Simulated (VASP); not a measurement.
# MoS2 in VASP: single point with r2SCAN

Aim: the single point of MoS2 with r2SCAN.

All numbers are computed with VASP 6.6.1; they aren't measurements. Logs are shortened: lines on timing, memory, paths and dates and some standing lists are left out, and cuts for length are marked.

## (1) The cell of the first run

The cell holds a slab with vacuum, 12 atoms: a = 3.184 Å, b = 3.184 Å, c = 34.479 Å, α = 90.00°, β = 90.00°, γ = 120.00°.

## (2) Single point, r2SCAN

Input file POSCAR:

```
MoS2
1.0
    3.1837189500      0.0000000000      0.0000000000
   -1.5918594700      2.7571814900      0.0000000000
    0.0000000000      0.0000000000     34.4792384800
Mo S
4 8
Direct
    0.6666666700      0.3333333300      0.9064443700
    0.6666666700      0.3333333300      0.2790969700
    0.3333333300      0.6666666700      0.7209030300
    0.3333333300      0.6666666700      0.0935556300
    0.3333333300      0.6666666700      0.9514537000
    0.3333333300      0.6666666700      0.3240882500
    0.6666666700      0.3333333300      0.7659103400
    0.6666666700      0.3333333300      0.1385686900
    0.3333333300      0.6666666700      0.8614313100
    0.3333333300      0.6666666700      0.2340896600
    0.6666666700      0.3333333300      0.6759117500
    0.6666666700      0.3333333300      0.0485463000
```

Input file INCAR.step1:

```
ALGO     = Normal         # electronic algorithm
EDIFF    = 1E-5           # SCF threshold, eV
ENCUT    = 550            # plane-wave cutoff, eV
GGA      = PE             # functional
GGA_COMPAT= False        
ISMEAR   = 0              # smearing method
LASPH    = True           # aspherical terms in the spheres
LCHARG   = False          # write CHGCAR
LREAL    = False          # projectors in reciprocal space
LWAVE    = True           # write WAVECAR
NBANDS   = 64             # bands
NELM     = 120            # most SCF steps
PREC     = Accurate       # precision mode
SIGMA    = 0.1            # smearing width, eV
```

Input file INCAR.step2:

```
ALGO     = Normal         # electronic algorithm
EDIFF    = 1E-6           # SCF threshold, eV
ENCUT    = 550            # plane-wave cutoff, eV
GGA_COMPAT= False        
ISIF     = 2              # what is computed and relaxed
ISMEAR   = 0              # smearing method
ISTART   = 1            
LASPH    = True           # aspherical terms in the spheres
LCHARG   = False          # write CHGCAR
LMIXTAU  = True         
LREAL    = False          # projectors in reciprocal space
LWAVE    = False          # write WAVECAR
METAGGA  = R2SCAN         # meta-GGA
NBANDS   = 64             # bands
NELM     = 120            # most SCF steps
PREC     = Accurate       # precision mode
SIGMA    = 0.1            # smearing width, eV
```

Input file KPOINTS:

```
k-points
0
Gamma
  6 6 1
```

Potentials or basis: VASP PAW PBE potentials, release 64 (Mo_sv, S).

Started as:

```bash
$ cat potpaw_PBE.64/Mo_sv/POTCAR potpaw_PBE.64/S/POTCAR > POTCAR
$ cp INCAR.step1 INCAR
$ mpirun -np 1 vasp_std > vasp.out
$ cp INCAR.step2 INCAR
$ mpirun -np 1 vasp_std > vasp.out
```

OUTCAR:

```text
EDIFF = 1E-6
   ENCUT = 550
   ISIF = 2
   ISMEAR = 0
   ISTART = 1
   LASPH = True
   LREAL = False
   METAGGA = R2SCAN
   NELM = 120
   PREC = Accurate

 ion  position               nearest neighbor table
   1  0.667  0.333  0.906-   5 2.41   5 2.41   5 2.41   9 2.41   9 2.41   9 2.41
   2  0.667  0.333  0.279-   6 2.41   6 2.41   6 2.41  10 2.41  10 2.41  10 2.41
   3  0.333  0.667  0.721-  11 2.41  11 2.41  11 2.41   7 2.41   7 2.41   7 2.41
   4  0.333  0.667  0.094-  12 2.41  12 2.41  12 2.41   8 2.41   8 2.41   8 2.41
   5  0.333  0.667  0.951-   1 2.41   1 2.41   1 2.41
   6  0.333  0.667  0.324-   2 2.41   2 2.41   2 2.41
   7  0.667  0.333  0.766-   3 2.41   3 2.41   3 2.41
   8  0.667  0.333  0.139-   4 2.41   4 2.41   4 2.41
   9  0.333  0.667  0.861-   1 2.41   1 2.41   1 2.41
  10  0.333  0.667  0.234-   2 2.41   2 2.41   2 2.41
  11  0.667  0.333  0.676-   3 2.41   3 2.41   3 2.41
  12  0.667  0.333  0.049-   4 2.41   4 2.41   4 2.41

  LATTYP: Found a hexagonal cell.
 ALAT       =     3.1837189500
 C/A-ratio  =    10.8298625040

  Lattice vectors:

 A1 = (   3.1837189500,   0.0000000000,   0.0000000000)
 A2 = (  -1.5918594700,   2.7571814900,   0.0000000000)
 A3 = (   0.0000000000,   0.0000000000,  34.4792384800)

Analysis of symmetry for initial positions (statically):
=====================================================================
 Subroutine PRICEL returns:
 Original cell was already a primitive cell.

 Routine SETGRP: Setting up the symmetry group for a
 hexagonal supercell.

 Subroutine GETGRP returns: Found 12 space group operations
 (whereof 12 operations were pure point group operations)
 out of a pool of 24 trial point group operations.

The static configuration has the point symmetry D_3d.

Analysis of symmetry for dynamics (positions and initial velocities):
=====================================================================
 Subroutine PRICEL returns:
 Original cell was already a primitive cell.

 Routine SETGRP: Setting up the symmetry group for a
 hexagonal supercell.

 Subroutine GETGRP returns: Found 12 space group operations
 (whereof 12 operations were pure point group operations)
 out of a pool of 24 trial point group operations.

The dynamic configuration has the point symmetry D_3d.

 Subroutine INISYM returns: Found 12 space group operations
 (whereof 12 operations are pure point group operations),
 and found     1 'primitive' translations

----------------------------------------------------------------------------------------

                                     Primitive cell

  volume of cell :     302.6619

  direct lattice vectors                    reciprocal lattice vectors
     3.183718950  0.000000000  0.000000000     0.314098077  0.181344609  0.000000000
    -1.591859470  2.757181490  0.000000000     0.000000000  0.362689219  0.000000000
     0.000000000  0.000000000 34.479238480     0.000000000  0.000000000  0.029002961

  length of vectors
     3.183718950  3.183718948 34.479238480     0.362689218  0.362689219  0.029002961

  position of ions in fractional coordinates (direct lattice)
     0.666666670  0.333333330  0.906444370
     0.666666670  0.333333330  0.279096970
     0.333333330  0.666666670  0.720903030
     0.333333330  0.666666670  0.093555630
     0.333333330  0.666666670  0.951453700
     0.333333330  0.666666670  0.324088250
     0.666666670  0.333333330  0.765910340
     0.666666670  0.333333330  0.138568690
     0.333333330  0.666666670  0.861431310
     0.333333330  0.666666670  0.234089660
     0.666666670  0.333333330  0.675911750
     0.666666670  0.333333330  0.048546300

  ion indices of the primitive-cell ions
   primitive index   ion index
                 1           1
                 2           2
                 3           3
                 4           4
                 5           5
                 6           6
                 7           7
                 8           8
                 9           9
                10          10
                11          11
                12          12

----------------------------------------------------------------------------------------

 KPOINTS: k-points

Automatic generation of k-mesh.
 Grid dimensions read from file:
 generate k-points for:    6    6    1

 Generating k-lattice:

  Cartesian coordinates                     Fractional coordinates (reciprocal lattice)
     0.052349680  0.030224101  0.000000000     0.166666667  0.000000000  0.000000000
     0.000000000  0.060448203  0.000000000     0.000000000  0.166666667  0.000000000
     0.000000000  0.000000000  0.029002961     0.000000000  0.000000000  1.000000000

  Length of vectors
     0.060448203  0.060448203  0.029002961

  Shift w.r.t. Gamma in fractional coordinates (k-lattice)
     0.000000000  0.000000000  0.000000000

 Subroutine IBZKPT returns following result:
 ===========================================

 Found      7 irreducible k-points:

 Following reciprocal coordinates:
            Coordinates               Weight
  0.000000  0.000000  0.000000      1.000000
  0.166667  0.000000  0.000000      6.000000
  0.333333  0.000000  0.000000      6.000000
  0.500000  0.000000  0.000000      3.000000
  0.166667  0.166667  0.000000      6.000000
  0.333333  0.166667  0.000000     12.000000
  0.333333  0.333333  0.000000      2.000000
   k-points           NKPTS =      7   k-points in BZ     NKDIM =      7   number of bands    NBANDS=     64
   number of dos      NEDOS =    301   number of ions     NIONS =     12
   total plane-waves  NPLWV = 155520
   dimension x,y,z NGX =    24 NGY =   24 NGZ =  270
   dimension x,y,z NGXF=    48 NGYF=   48 NGZF=  540
   ions per type =               4   8
   NGX,Y,Z   is equivalent  to a cutoff of  12.53, 12.53, 13.02 a.u.
   NGXF,Y,Z  is equivalent  to a cutoff of  25.06, 25.06, 26.04 a.u.
 SYSTEM =  unknown system
   PREC   = accura    normal or accurate (medium, high low for compatibility)
   ISTART =      1    job   : 0-new  1-cont  2-samecut
   ICHARG =      0    charge: 1-file 2-atom 10-const
   ISPIN  =      1    spin polarized calculation?
   LNONCOLLINEAR =      F non collinear calculations
   LSORBIT =      F    spin-orbit coupling
   LASPH  =      T    aspherical Exc in radial PAW
   ENCUT  =  550.0 eV  40.42 Ry    6.36 a.u.   6.09  6.09 65.93*2*pi/ulx,y,z
   NELM   =    120;   NELMIN=  2; NELMDL=  0     # of ELM steps
   EDIFF  = 0.1E-05   stopping-criterion for ELM
   LREAL  =      F    real-space projection
   EDIFFG = 0.1E-04   stopping-criterion for IOM
   NSW    =      0    number of steps for IOM
   IBRION =     -1    ionic relax: 0-MD 1-quasi-New 2-CG
   NFREE  =      0    steps in history (QN), initial steepest desc. (CG)
   ISIF   =      2    stress and relaxation
   ISYM   =      2    0-nonsym 1-usesym 2-fastsym
   POTIM  = 0.5000    time-step for ionic-motion
   TEBEG  =    0.0;   TEEND  =   0.0 temperature during run
   PSTRESS=    0.0 pullay stress
   NELECT =     104.0000    total number of electrons
   NUPDOWN=      -1.0000    fix difference up-down
   EMIN   =  10.00;   EMAX   =-10.00  energy-range for DOS
   EFERMI =   0.00;   METHOD = LEGACY
   ISMEAR =     0;   SIGMA  =   0.10  broadening in eV -4-tet -1-fermi 0-gaus
   EFERMI_NEDOS =   21; number of points for ismear=-14 and -15
   IALGO  =     38    algorithm
   IMIX   =      4    mixing-type and parameters
     AMIX     =   0.40;   BMIX     =  1.00
     AMIX_MAG =   1.60;   BMIX_MAG =  1.00
  volume/ion in A,a.u.               =      25.22       170.21
  Fermi-wavevector in a.u.,A,eV,Ry     =   1.146657  2.166867 17.889230  1.314821
  Thomas-Fermi vector in A             =   2.283340
   LORBIT       =      0    0 simple, 1 ext, 2 COOP (PROOUT), +10 PAW based schemes
   METAGGA = R2SCAN    functional components
   LHFCALC =     F    Hartree Fock is set to
   AEXX    =    0.0000 exact exchange contribution
   IVDW    =     0    specifies the selected vdW correction
   LEPSILON=     F    determine dielectric tensor
   LRPA    =     F    only Hartree local field effects (RPA)
 non-spin polarized calculation
 Gauss-broadening in eV      SIGMA  =   0.10
  energy-cutoff  :      550.00
  volume of cell :      302.66
 maximum number of plane-waves:      8970
   NGX = 13   NGY = 13   NGZ =131

 number of electron     103.9999997 magnetization

 Free energy of the ion-electron system (eV)
  ---------------------------------------------------
  ext. energy  EPLUGINS =         0.00000000
  ---------------------------------------------------
  free energy    TOTEN  =      -180.12123646 eV

  energy without entropy =     -180.12123646  energy(sigma->0) =     -180.12123646

 E-fermi :   3.9379     XC(G=0):  -8.4536

 val. band max:        3.4833708047   @ k =   0.0000   0.0000   0.0000
 cond. band min:       4.6840068508   @ k =   0.3333   0.3333   0.0000
 fundamental gap:      1.2006360462
 Fermi energy:         3.9378983701

 k-point     1 :       0.0000    0.0000    0.0000
  band No.  band energies     occupation
      1     -59.8643      2.00000
      2     -59.8643      2.00000
      3     -59.8638      2.00000
      4     -59.8638      2.00000
      5     -33.2794      2.00000
      6     -33.2794      2.00000
[... 56 lines left out ...]
     63       6.1255      0.00000
     64       6.1424      0.00000

 k-point     2 :       0.1667    0.0000    0.0000
  band No.  band energies     occupation
      1     -59.8540      2.00000
      2     -59.8540      2.00000
      3     -59.8534      2.00000
      4     -59.8534      2.00000
      5     -33.2588      2.00000
      6     -33.2588      2.00000
[... 324 lines left out ...]
     63       6.6560      0.00000
     64       6.7705      0.00000

 k-point     7 :       0.3333    0.3333    0.0000
  band No.  band energies     occupation
      1     -59.8177      2.00000
      2     -59.8177      2.00000
      3     -59.8171      2.00000
      4     -59.8171      2.00000
      5     -33.3688      2.00000
      6     -33.3688      2.00000
[... 56 lines left out ...]
     63       6.7106      0.00000
     64       6.7106      0.00000

------------------------ aborting loop because EDIFF is reached ----------------------------------------

  FORCE on cell =-STRESS in cart. coord.  units (eV):
  Direction    XX          YY          ZZ          XY          YZ          ZX
  --------------------------------------------------------------------------------------
  -------------------------------------------------------------------------------------
  Total        0.2493524      0.2493524      0.4407826      0.0000000     -0.0000000      0.0000000
  in kB        1.3199770      1.3199770      2.3333359      0.0000000     -0.0000000      0.0000000
  external PRESSURE =       1.6577633 kB  Pullay stress =       0.0000000 kB

 VOLUME and BASIS-vectors are now :
 -----------------------------------------------------------------------------
  energy-cutoff  :      550.00
  volume of cell :      302.66
      direct lattice vectors                 reciprocal lattice vectors
     3.183718950  0.000000000  0.000000000     0.314098077  0.181344609  0.000000000
    -1.591859470  2.757181490  0.000000000     0.000000000  0.362689219  0.000000000
     0.000000000  0.000000000 34.479238480     0.000000000  0.000000000  0.029002961

 POSITION                                       TOTAL-FORCE (eV/Angst)
 -----------------------------------------------------------------------------------
      1.59186      0.91906     31.25351         0.000000     -0.000000      0.000652
      1.59186      0.91906      9.62305         0.000000      0.000000      0.007199
     -0.00000      1.83812     24.85619        -0.000000     -0.000000     -0.007199
     -0.00000      1.83812      3.22573        -0.000000      0.000000     -0.000652
     -0.00000      1.83812     32.80540        -0.000000      0.000000      0.021355
     -0.00000      1.83812     11.17432        -0.000000      0.000000      0.027486
      1.59186      0.91906     26.40801        -0.000000     -0.000000      0.016252
      1.59186      0.91906      4.77774         0.000000      0.000000      0.010491
     -0.00000      1.83812     29.70150        -0.000000     -0.000000     -0.010491
     -0.00000      1.83812      8.07123         0.000000      0.000000     -0.016252
      1.59186      0.91906     23.30492         0.000000     -0.000000     -0.027486
      1.59186      0.91906      1.67384         0.000000     -0.000000     -0.021355
 -----------------------------------------------------------------------------------
    total drift:                                0.000000      0.000000      0.000000

  FREE ENERGIE OF THE ION-ELECTRON SYSTEM (eV)
  ---------------------------------------------------
  free  energy   TOTEN  =      -180.1212364562 eV

  energy  without entropy=     -180.1212364562  energy(sigma->0) =     -180.12123646
```

Wall time 22 min (1 thread of AMD EPYC 9755, shared host); peak memory 0.42 GiB.

What came out:

| Quantity | Value |
| --- | --- |
| Free energy | -180.1212 eV |
| Largest force | 0.027 eV/Å |
| Band gap on the k mesh | 1.20 eV (least direct gap 1.74 eV) |

Forces in eV/Å, atoms in the order of the input:
```
Mo   0.000  0.000  0.001
Mo   0.000  0.000  0.007
Mo   0.000  0.000 -0.007
Mo   0.000  0.000 -0.001
S    0.000  0.000  0.021
S    0.000  0.000  0.027
S    0.000  0.000  0.016
S    0.000  0.000  0.010
S    0.000  0.000 -0.010
S    0.000  0.000 -0.016
S    0.000  0.000 -0.027
S    0.000  0.000 -0.021
```

Caveat: there is no dipole correction, which matters where the two faces differ; the PAW data sets were made with another functional, which shifts forces and pressure a little.
